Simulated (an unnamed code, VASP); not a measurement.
# LiF: VASP beside the unnamed code

```
Li F
1.0
     2.60684    0.00000    0.00000
     0.00000    2.60684    0.00000
     0.00000    0.00000    2.51626
Li F
1 1
Direct
  0.00000 0.00000 0.00000
  0.50000 0.50000 0.50000
```

Change from the starting cell: biaxial_xy strain +3.6%.

Alike in both runs: task single point; functional r2SCAN; k mesh 10 × 10 × 10; no spin polarisation.

|  | VASP | unnamed code |
| --- | --- | --- |
| version | VASP 6.6.1 | unnamed code |
| potentials or method | VASP PAW PBE potentials, release 64 (Li_sv, F_h) | plane waves, PAW |
| plane-wave cutoff (eV) | 1490 | 500 |
| occupations | gaussian, width 0.01 eV | fixed |
| valence electrons in the cell | 10 | 10 |

```tsv
	VASP	unnamed code	unnamed code less VASP
gap on the k mesh at the Fermi level (eV)	8.26	8.12	-0.142
pressure (GPa)	-5.7	-4.6	+1.15
traceless stress, the component that is largest in VASP (GPa)	6.69	6.62	-0.063
```

VASP's potentials were made for PBE, not for r2SCAN.

Time and hardware:

- unnamed code: 1.7 s of wall time on 4 threads of an Arm Neoverse N1, started by `dft run input.yaml --threads 4 --pin off --max-ram 3686MiB --backend cpu --events-out ev --progress --plain --runs-dir out`.

Each time is that of a single run on a host shared with other jobs, which can slow it. A time includes anything else that the run computed. The unnamed code was a development build.
